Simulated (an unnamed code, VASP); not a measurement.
One calculation of ZrC, two programs

Contents of INCAR:

```
ALGO     = Normal         # electronic algorithm
EDIFF    = 1E-6           # SCF threshold, eV
ENCUT    = 520            # plane-wave cutoff, eV
GGA      = PE             # functional
ISIF     = 2              # what is computed and relaxed
ISMEAR   = 0              # smearing method
LASPH    = True           # aspherical terms in the spheres
LCHARG   = False          # write CHGCAR
LREAL    = False          # projectors in reciprocal space
LWAVE    = False          # write WAVECAR
NBANDS   = 24             # bands
NELM     = 60             # most SCF steps
PREC     = Accurate       # precision mode
SIGMA    = 0.1            # smearing width, eV
```

KPOINTS

```
k-points
0
Gamma
  12 12 8
```

POSCAR

```
ZrC
1.0
    3.6279299975      0.0000000000      0.0000000000
   -1.8139649987      3.1418795409      0.0000000000
    0.0000000000      0.0000000000      5.1827707252
Zr C
2 2
Direct
    0.3333333300      0.6666666700      0.2460247605
    0.6666666700      0.3333333300      0.7517991182
    0.0000000000      0.0000000000      0.0084104508
    0.0000000000      0.0000000000      0.4937656705
```

Input for the unnamed code:

```yaml
crystal:
  lattice:
    - [3.6279299975, 0.0, 0.0]
    - [-1.8139649987, 3.1418795409, 0.0]
    - [0.0, 0.0, 5.1827707252]
  atoms:
    - { symbol: Zr, position: [0.33333333, 0.66666667, 0.2460247605] }
    - { symbol: Zr, position: [0.66666667, 0.33333333, 0.7517991182] }
    - { symbol: C, position: [0.0, 0.0, 0.0084104508] }
    - { symbol: C, position: [0.0, 0.0, 0.4937656705] }
basis:
  ecutwfc: 420
kpoints:
  mp_grid: { grid: [12, 12, 8] }
hamiltonian:
  xc: pbe
scf:
  occupations: { method: gaussian, width: 0.1 }
output:
  forces: true
  stress: true
  eigenvalues: true
  populations: true
```

Alike in both runs: task single point; functional PBE; k mesh 12 × 12 × 8; occupations gaussian, width 0.1 eV; no spin polarisation.

```csv
,VASP,unnamed code
version,VASP 6.6.1,unnamed code
potentials or method,"VASP PAW PBE potentials, release 64 (Zr_sv, C)","scalar-relativistic, plane waves, PAW"
plane-wave cutoff (eV),520,420
valence electrons in the cell,32,32
```

```csv
,VASP,unnamed code,unnamed code less VASP
gap on the k mesh at the Fermi level (eV),none,none,-
pressure (GPa),-21.3,-21.5,-0.14
"traceless stress, the component that is largest in VASP (GPa)",10.56,10.57,+0.012
rms of the force components (eV/Å),0.177,0.177,-0.0005
```

Atom by atom the forces differ by 0.001 eV/Å (rms over components). A gap of «none» marks a metal or a gap that the smearing closes.
